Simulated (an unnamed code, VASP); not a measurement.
# One calculation of Sr, two programs

```
CELL_PARAMETERS angstrom
-2.42500 2.42500 2.42500
2.42500 -2.42500 2.42500
2.42500 2.42500 -2.42500
ATOMIC_POSITIONS crystal
Sr 0.00000 0.00000 0.00000
```

Alike in both runs: task single point; functional PBE; k mesh 12 × 12 × 12; occupations fermi-dirac, width 0.05 eV; non-collinear spin, spin-orbit coupling.

|  | VASP | unnamed code |
| --- | --- | --- |
| version | VASP 6.6.1 | unnamed code |
| potentials or method | VASP PAW PBE potentials, release 64 (Sr_sv), cutoff 520 eV | all-electron LAPW |

```csv
,VASP,unnamed code,unnamed code less VASP
pressure (GPa),-0.6,-0.6,0.00
```

The unnamed code ran all-electron here, and VASP with PAW potentials.

Cost of the runs:

- unnamed code: 36 s of wall time on 1 thread of an Arm Neoverse V2, started by `dft run input.yaml --threads 1 --pin off --max-ram 2048MiB --backend cpu --events-out ev --progress --plain --runs-dir out`.

Each run was timed once on a shared host, so it is rough. A time includes anything else that the run computed. The unnamed code was a development build.
